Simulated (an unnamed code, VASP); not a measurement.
MoS2: VASP beside the unnamed code

```
Mo S
1.0
     1.55140    0.89570    6.03866
    -1.55140    0.89570    6.03866
     0.00000   -1.79140    6.03866
Mo S
1 2
Direct
  0.00000 0.00000 0.00000
  0.25000 0.25000 0.25000
  0.41700 0.41700 0.41700
```

Alike in both runs: task single point; functional PBE; k mesh 11 × 11 × 11; no spin polarisation.

|  | VASP | unnamed code |
| --- | --- | --- |
| version | VASP 6.6.1 | unnamed code |
| potentials or method | VASP PAW PBE potentials, release 64 (Mo_sv, S), cutoff 520 eV | plane waves, PAW |
| occupations | methfessel-paxton of order 1, width 0.1 eV | cold, width 0.1 eV |
| valence electrons in the cell | 26 | 26 |

The unnamed code gave:

```
pressure (GPa)                                                : 15.5
traceless stress, the component that is largest in VASP (GPa) : 2.31
```

Which values does VASP return?

Pressure (GPa): 15.3; traceless stress, the component that is largest in VASP (GPa): 2.26.
